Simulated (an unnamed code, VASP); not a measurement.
# Two plane-wave programs on Cu

INCAR

```
PREC = Accurate
ENCUT = 520
EDIFF = 1E-6
ISMEAR = 0
SIGMA = 0.15
LREAL = False
LASPH = True
NELM = 100
ALGO = Fast
ISIF = 2
LWAVE = False
LCHARG = False
GGA = PS
NBANDS = 18
```

KPOINTS

```
regular mesh
0
Gamma
  24 24 12
```

File POSCAR:

```
Cu
1.0
    2.4211305350      0.0000000000      0.0000000000
   -1.2105652675      2.0967605492      0.0000000000
    0.0000000000      0.0000000000      4.4606908977
Cu
2
Direct
    0.3333333333      0.6666666667      0.2500000000
    0.6666666667      0.3333333333      0.7500000000
```

Input for the unnamed code:

```yaml
crystal:
  lattice:
    - [2.421130535, 0.0, 0.0]
    - [-1.2105652675, 2.0967605492, 0.0]
    - [0.0, 0.0, 4.4606908977]
  atoms:
    - { symbol: Cu, position: [0.3333333333, 0.6666666667, 0.25] }
    - { symbol: Cu, position: [0.6666666667, 0.3333333333, 0.75] }
basis:
  ecutwfc: 520.0
kpoints:
  mp_grid: { grid: [24, 24, 12] }
hamiltonian:
  xc: pbesol
  pseudopotentials: { kind: paw }
scf:
  occupations: { method: gaussian, width: 0.15 }
output:
  forces: true
  stress: true
  eigenvalues: true
```

Alike in both runs: task single point; functional PBEsol; k mesh 24 × 24 × 12; occupations gaussian, width 0.15 eV; no spin polarisation.

```csv
,VASP,unnamed code
version,VASP 6.6.1,unnamed code
potentials or method,"VASP PAW PBE potentials, release 64 (Cu)","scalar-relativistic, plane waves, PAW"
plane-wave cutoff (eV),520,520
valence electrons in the cell,22,38
```

```tsv
	VASP	unnamed code	unnamed code less VASP
gap on the k mesh at the Fermi level (eV)	none	none	-
pressure (GPa)	3.5	2.9	-0.57
traceless stress, the component that is largest in VASP (GPa)	-15.77	-15.70	+0.062
```

VASP's potentials were made for PBE, not for PBEsol. A gap of «none» marks a metal or a gap that the smearing closes. With one functional, cell and mesh, what is left measures potentials, basis and numerics. VASP's potentials hold 22 valence electrons a cell and the unnamed code's 38, so a difference there can come from the potentials and not from the codes.

Cost of the runs:

|  | unnamed code | VASP |
| --- | --- | --- |
| wall time | 21 s | not given |
| run on | 1 thread | 1 core |
| processor | Arm Neoverse N1 | Intel Xeon Platinum 8488C (Sapphire Rapids) |
| launch command | `dft run input.yaml --threads 1 --pin off --max-ram 2048MiB --backend cpu --events-out ev --progress --plain --runs-dir out` | `mpirun -np 1 vasp_std > vasp.out` |

Each run was timed once on a shared host, so it is rough. A time includes anything else that the run computed. The unnamed code was a development build. These times show the scale of the cost.
